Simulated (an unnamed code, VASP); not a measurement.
# One calculation of La2O3, two programs

Contents of INCAR:

```
SYSTEM = La2O3
ALGO = Normal ; EDIFF = 1E-7
ENCUT = 520 ; GGA = PE
ISIF = 2 ; ISMEAR = 0
LASPH = .TRUE. ; LCHARG = .FALSE.
LREAL = .FALSE. ; LWAVE = .FALSE.
NBANDS = 28 ; NELM = 80
PREC = Accurate ; SIGMA = 0.01
```

The input KPOINTS:

```
k-points
0
G
  12 12 4
  0 0 0
```

File POSCAR:

```
La2O3
1.0
    3.9350930321      0.0000000000      0.0000000000
   -1.9675465161      3.4078905321      0.0000000000
    0.0000000000      0.0000000000      6.1262265997
La O
2 3
Direct
    0.3333333333      0.6666666667      0.2461581718
    0.6666666667      0.3333333333      0.7538418282
    0.0000000000      0.0000000000      0.0000000000
    0.3333333333      0.6666666667      0.6461107821
    0.6666666667      0.3333333333      0.3538892179
```

Input for the unnamed code:

```yaml
crystal:
  lattice:
    - [3.9350930321, 0.0, 0.0]
    - [-1.9675465161, 3.4078905321, 0.0]
    - [0.0, 0.0, 6.1262265997]
  atoms:
    - { symbol: La, position: [0.3333333333, 0.6666666667, 0.2461581718] }
    - { symbol: La, position: [0.6666666667, 0.3333333333, 0.7538418282] }
    - { symbol: O, position: [0.0, 0.0, 0.0] }
    - { symbol: O, position: [0.3333333333, 0.6666666667, 0.6461107821] }
    - { symbol: O, position: [0.6666666667, 0.3333333333, 0.3538892179] }
kpoints:
  mp_grid: { grid: [12, 12, 4] }
  band_path:
    path:
      - [0.0, 0.0, 0.0]
      - [0.5, 0.0, 0.0]
      - [0.3333333333, 0.3333333333, 0.0]
      - [0.0, 0.0, 0.5]
      - [0.5, 0.0, 0.5]
      - [0.3333333333, 0.3333333333, 0.5]
      - [0.0, 0.5, 0.5]
      - [0.0, 0.5, 0.0]
    npoints: 1
hamiltonian:
  xc: pbe
scf:
  occupations: { method: fixed }
  n_extra_bands: 5
output:
  forces: true
  stress: true
  eigenvalues: true
```

Alike in both runs: task single point; functional PBE; k mesh 12 × 12 × 4; no spin polarisation.

|  | VASP | unnamed code |
| --- | --- | --- |
| version | VASP 6.6.1 | unnamed code |
| potentials or method | VASP PAW PBE potentials, release 64 (La, O) | plane waves, PAW |
| plane-wave cutoff (eV) | 520 | 420 |
| occupations | gaussian, width 0.01 eV | fixed |
| valence electrons in the cell | 40 | 40 |

```tsv
	VASP	unnamed code	unnamed code less VASP
gap on the k mesh at the Fermi level (eV)	3.86	3.84	-0.018
pressure (GPa)	1.0	1.3	+0.29
traceless stress, the component that is largest in VASP (GPa)	0.22	0.18	-0.042
rms of the force components (eV/Å)	0.014	0.009	-0.0050
```

Atom by atom the forces differ by 0.005 eV/Å (rms over components).

Spin-orbit coupling is off throughout.

Cost of the runs:

- unnamed code: 4.4 s of wall time on 2 threads of an Arm Neoverse V2, started by `dft run input.yaml --threads 2 --pin off --max-ram 3686MiB --backend cpu --events-out ev --progress --plain --runs-dir out`.

Each run was timed once on a shared host, so it is rough. A run may also have computed things that aren't shown. The unnamed code was a development build. These times show the scale of the cost.
